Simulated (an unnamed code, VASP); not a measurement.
Te in VASP and in the unnamed code

```xyz
3
Lattice="4.3163 0.0000 0.0000 -2.1581 3.7380 0.0000 0.0000 0.0000 5.9702" Properties=species:S:1:pos:R:3 pbc="T T T"
Te    1.2294    0.0000    1.9901
Te   -0.6147    1.0647    3.9802
Te    1.5434    2.6733    0.0000
```

Alike in both runs: functional PBE; dispersion D3(BJ); k mesh 12 × 12 × 8; occupations gaussian, width 0.1 eV; no spin polarisation.

The unnamed code relaxed the structure, and its values are those at the end. VASP's run is a single point on that final structure, the one shown.

|  | VASP | unnamed code |
| --- | --- | --- |
| version | VASP 6.6.1 | unnamed code |
| potentials or method | VASP PAW PBE potentials, release 64 (Te) | scalar-relativistic, plane waves, PAW |
| plane-wave cutoff (eV) | 520 | 420 |
| valence electrons in the cell | 18 | 48 |

The unnamed code gave:

| Item | Value |
| --- | --- |
| pressure (GPa) | 0.0 |
| rms of the force components (eV/Å) | 0.001 |

Question: What did VASP give for the same quantities?

Answer: Pressure (GPa): 0.0; rms of the force components (eV/Å): 0.006.

VASP's potentials hold 18 valence electrons a cell and the unnamed code's 48, so a difference there can come from the potentials and not from the codes.

Spin-orbit coupling is off throughout.
